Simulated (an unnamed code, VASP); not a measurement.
VN: VASP beside the unnamed code

Contents of INCAR:

```
  PREC = Accurate
  ENCUT = 520
  EDIFF = 1E-8
  ISMEAR = -1
  SIGMA = 0.05
  LREAL = False
  LASPH = True
  NELM = 200
  ALGO = Normal
  ISIF = 2
  LWAVE = False
  LCHARG = False
  ISPIN = 2
  MAGMOM = 2 0
  LORBIT = 11
  LMAXMIX = 4
  LEFG = True
  NBANDS = 20
  GGA_COMPAT = False
```

The input KPOINTS:

```
Automatic mesh
0
Gamma
  19 19 19
```

POSCAR

```
VN
1.0
    0.0000000000      2.0640000000      2.0640000000
    2.0640000000      0.0000000000      2.0640000000
    2.0640000000      2.0640000000      0.0000000000
V N
1 1
Direct
    0.0000000000      0.0000000000      0.0000000000
    0.5000000000      0.5000000000      0.5000000000
```

Input for the unnamed code:

```yaml
crystal:
  lattice:
    - [0.0, 2.064, 2.064]
    - [2.064, 0.0, 2.064]
    - [2.064, 2.064, 0.0]
  atoms:
    - { symbol: V, position: [0.0, 0.0, 0.0], spin: 2.0 }
    - { symbol: "N", position: [0.5, 0.5, 0.5] }
magnetization:
  spin_polarized: true
kpoints:
  mp_grid: { grid: [19, 19, 19] }
scf:
  occupations: { method: fermi_dirac, width: 0.05 }
hamiltonian:
  xc: lda
  pseudopotentials: { kind: paw, frozen_core: stored }
output:
  forces: true
  stress: true
  populations: true
  efg: { quadrupole_moments_barn: { V: -0.052, "N": 0.02044 } }
```

Alike in both runs: task electric field gradients; functional LDA; k mesh 19 × 19 × 19; occupations fermi-dirac, width 0.05 eV; collinear spin.

|  | VASP | unnamed code |
| --- | --- | --- |
| version | VASP 6.6.1 | unnamed code |
| potentials or method | VASP PAW LDA potentials, release 64 (V_sv, N) | plane-wave PAW, scalar-relativistic |
| plane-wave cutoff (eV) | 520 | 420 |
| valence electrons in the cell | 18 | 18 |

The unnamed code gave:

```
pressure (GPa)           : -19.9
net moment per atom (μB) : 0.00
```

Task: What did VASP give for the same quantities?

Result: Pressure (GPa): -19.1; net moment per atom (μB): 0.00.

The unnamed code warns that its potentials were made for another functional, while VASP's fit it. LDA's correlation is that of Perdew and Zunger in VASP and of Perdew and Wang (1992) in the unnamed code. The unnamed code's warnings: seeded moment not kept.

Run times:

- unnamed code: 25 s of wall time on 1 thread of an Intel Xeon at 2.5 GHz (Skylake/Cascade Lake), started by `dft run input.yaml --threads 1 --pin off --max-ram 3072MiB --backend cpu --events-out ev --progress --plain --runs-dir out`.

Each time is that of a single run on a shared host, so it is rough. A run may also have computed things that aren't shown. The unnamed code was a development build.
